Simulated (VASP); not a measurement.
A run of VASP 6.6.1 is set up as follows.

POSCAR

```
AlNi3
1.0
    0.0000000000      2.8018887551      2.8018887551
    2.8018887551      0.0000000000      2.8018887551
    2.8018887551      2.8018887551      0.0000000000
Al Ni
1 3
Direct
    0.5000000000      0.5000000000      0.5000000000
    0.2500000000      0.2500000000      0.2500000000
    0.0000000000      0.0000000000      0.0000000000
    0.7500000000      0.7500000000      0.7500000000
```

File INCAR.step1:

```
PREC = Accurate
ENCUT = 520
ISMEAR = 1
SIGMA = 0.01
LREAL = False
LASPH = True
NELM = 100
NBANDS = 24
GGA = PE
ALGO = Normal
EDIFF = 1E-4
LWAVE = True
LCHARG = False
```

INCAR.step2

```
PREC = Accurate
ENCUT = 520
EDIFF = 1E-7
ISMEAR = 1
SIGMA = 0.01
LREAL = False
LASPH = True
NELM = 100
ALGO = Normal
ISIF = 2
LWAVE = False
LCHARG = False
METAGGA = R2SCAN
LMIXTAU = True
NBANDS = 24
ISTART = 1
```

Contents of KPOINTS:

```
regular mesh
0
Gamma
  14 14 14
```

Potentials or basis: VASP PAW PBE potentials, release 64 (Al, Ni).

Command:

```sh
$ cat potpaw_PBE.64/Al/POTCAR potpaw_PBE.64/Ni/POTCAR > POTCAR
$ cp INCAR.step1 INCAR
$ mpirun -np 1 vasp_std > vasp.out
$ cp INCAR.step2 INCAR
$ mpirun -np 1 vasp_std > vasp.out
```

(1) Predict the pressure.

(2) Predict the band gap on the k mesh.

## Answers

(1) 0.1 GPa.

(2) zero (an odd number of electrons rules out a gap without spin polarisation).

Caveat: the PAW data sets were made with another functional, which shifts forces and pressure a little.

Time and hardware: the r2SCAN single point behind this (4 atoms in its input) needed 4.4 min of wall time on one MPI rank of Intel Xeon 6975P-C (Granite Rapids). The host was shared with other jobs.
